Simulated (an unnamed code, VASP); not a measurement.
# One calculation of ZrTeSe, two programs

File POSCAR:

```
ZrTeSe
1.0
    3.8274348673      0.0000000000      0.0000000000
   -1.9137174337      3.3146558264      0.0000000000
    0.0000000000      0.0000000000     31.6293141208
Zr Se Te
1 1 1
Direct
    0.3333333333      0.6666666667      0.2886784339
    0.6666666667      0.3333333333      0.3378524803
    0.6666666667      0.3333333333      0.2271075776
```

Contents of INCAR.step1:

```
SYSTEM = ZrTeSe
PREC = Accurate ; ENCUT = 520
EDIFF = 1E-5 ; ISMEAR = 0
SIGMA = 0.01 ; LREAL = .False.
LASPH = .True. ; NELM = 100
ALGO = Normal ; ISIF = 2
LWAVE = .True. ; LCHARG = .False.
LDIPOL = .True. ; IDIPOL = 3
DIPOL = 0.5 0.5 0.285 ; NBANDS = 19
GGA = PE
```

Contents of INCAR.step2:

```
SYSTEM = ZrTeSe
PREC = Accurate ; ENCUT = 520
EDIFF = 1E-6 ; ISMEAR = 0
SIGMA = 0.01 ; LREAL = .False.
LASPH = .True. ; NELM = 100
ALGO = Normal ; ISIF = 2
LWAVE = .False. ; LCHARG = .False.
LDIPOL = .True. ; IDIPOL = 3
DIPOL = 0.5 0.5 0.285 ; GGA = PE
LHFCALC = .True. ; HFSCREEN = 0.2079
PRECFOCK = Normal ; NBANDS = 19
ISTART = 1
```

KPOINTS

```
Automatic mesh
0
Gamma
  6 6 1
  0 0 0
```

Input for the unnamed code:

```yaml
crystal:
  lattice:
    - [3.8274348673, 0.0, 0.0]
    - [-1.9137174337, 3.3146558264, 0.0]
    - [0.0, 0.0, 31.6293141208]
  atoms:
    - { symbol: Zr, position: [0.3333333333, 0.6666666667, 0.2886784339] }
    - { symbol: Se, position: [0.6666666667, 0.3333333333, 0.3378524803] }
    - { symbol: Te, position: [0.6666666667, 0.3333333333, 0.2271075776] }
  periodic: [true, true, false]
kpoints:
  mp_grid: { grid: [6, 6, 1] }
  band_path:
    path:
      - [0.0, 0.0, 0.0]
      - [0.5, 0.0, 0.0]
      - [0.3333333333, 0.3333333333, 0.0]
      - [0.0, 0.395833, 0.0]
      - [0.0, 0.4166666667, 0.0]
    npoints: 1
hamiltonian:
  xc: hse06
scf:
  occupations: { method: fixed }
  n_extra_bands: 4
output:
  forces: true
  stress: true
  eigenvalues: true
```

Alike in both runs: task single point; functional HSE06; k mesh 6 × 6 × 1; no spin polarisation.

|  | VASP | unnamed code |
| --- | --- | --- |
| version | VASP 6.6.1 | unnamed code |
| potentials or method | VASP PAW PBE potentials, release 64 (Zr_sv, Se, Te) | plane waves, PAW |
| plane-wave cutoff (eV) | 520 | 420 |
| occupations | gaussian, width 0.01 eV | fixed |
| valence electrons in the cell | 24 | 44 |

|  | VASP | unnamed code | unnamed code less VASP |
| --- | --- | --- | --- |
| gap on the k mesh at the Fermi level (eV) | 1.06 | 1.05 | -0.010 |
| rms of the force components (eV/Å) | 0.089 | 0.082 | -0.0071 |

Atom by atom the forces differ by 0.007 eV/Å (rms over components). VASP's potentials hold 24 valence electrons a cell and the unnamed code's 44, so a difference there can come from the potentials and not from the codes. The unnamed code's warnings: stress exchange threshold loose, stress scf threshold loose.

Neither program's run includes spin-orbit coupling.

Cost of the runs:

|  | unnamed code | VASP |
| --- | --- | --- |
| wall time | 80 s | not given |
| run on | 2 threads | 1 core |
| processor | AMD EPYC 7R13 (Zen 3) | virtual AMD Turin |
| GPUs | 1 NVIDIA H100 GPU | none |
| launch command | not recorded | `mpirun -np 1 vasp_std > vasp.out` |

Each run was timed once on a shared host, so it is rough. A run may also have computed things that aren't shown. The unnamed code was a development build.
